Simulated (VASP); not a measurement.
TaSe2, 3 atoms in the cell. The cell holds a slab with vacuum, 3 atoms: a = 3.392 Å, b = 3.392 Å, c = 21.540 Å, α = 90.00°, β = 90.00°, γ = 120.00°. 

| Property | Result |
| --- | --- |
| Program | VASP 6.6.1 |
| Task | single point |
| Functional | PBEsol |
| Dispersion | D3(BJ) |
| Potentials or basis | VASP PAW PBE potentials, release 64 (Se, Ta_pv) |
| Cutoff | 400 eV |
| k mesh | 12 × 12 × 1 |
| Occupations | gaussian, width 0.04 eV |
| Spin | no spin polarisation |
| Dipole correction | yes |
| Further INCAR settings | ALGO = Normal; EDIFF = 1e-06; NBANDS = 18; NELMDL = -8 |

Potentials or basis: VASP PAW PBE potentials, release 64 (Se, Ta_pv).

Run with:

```bash
$ cat potpaw_PBE.64/Se/POTCAR potpaw_PBE.64/Ta_pv/POTCAR > POTCAR
$ mpirun -np 1 vasp_std > vasp.out
```

Hardware: 1 thread of Intel Xeon 8481C (shared host).

**Question.** Estimate the wall time of this run.

**Answer.** Run time: 67 s on 1 thread of Intel Xeon 8481C, on a shared host, peak memory 0.29 GiB. Counts: scf iterations 24, k points 19.
